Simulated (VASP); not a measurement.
Input of a VASP 6.6.1 run:

The input INCAR:

```
SYSTEM = PtS2
  PREC = Accurate
  ENCUT = 400
  EDIFF = 1E-6
  ISMEAR = 0
  SIGMA = 0.1
  LREAL = .FALSE.
  LASPH = .TRUE.
  NELM = 120
  ALGO = Normal
  ISIF = 2
  LWAVE = .FALSE.
  LCHARG = .FALSE.
  LDIPOL = .TRUE.
  IDIPOL = 3
  DIPOL = 0.5 0.5 0.500
  GGA = PE
  IVDW = 12
  NBANDS = 18
  GGA_COMPAT = .FALSE.
  NELMDL = -8
```

File KPOINTS:

```
Automatic mesh
0
G
  15 15 1
  0 0 0
```

The input POSCAR:

```
PtS2
1.0
    3.4280000000      0.0000000000      0.0000000000
   -1.7140000000      2.9687350842      0.0000000000
    0.0000000000      0.0000000000     32.0000000000
Pt S
1 2
Direct
    0.0000000000      0.0000000000      0.5000000000
    0.3333333333      0.6666666667      0.5471718750
    0.3333333333      0.6666666667      0.4528281250
```

Potentials or basis: VASP PAW PBE potentials, release 64 (Pt, S).

Command:

```bash
$ cat potpaw_PBE.64/Pt/POTCAR potpaw_PBE.64/S/POTCAR > POTCAR
$ mpirun -np 1 vasp_std > vasp.out
```

(1) What does it give for the largest force?

(2) What does it give for the band gap on the k mesh?

(3) Estimate the dispersion energy per atom.

## Answers

(1) 1.006 eV/Å.

(2) zero (bands 11 and 12 overlap by 0.74 eV).

(3) -0.279 eV.

Caveat: spin-orbit coupling is left out, which moves the levels of the heavy elements.

The PBE+D3(BJ) single point behind this (3 atoms in its input) took 2 min of wall time on one MPI rank of Intel Xeon 8481C. The host was shared with other jobs, which can slow a run.
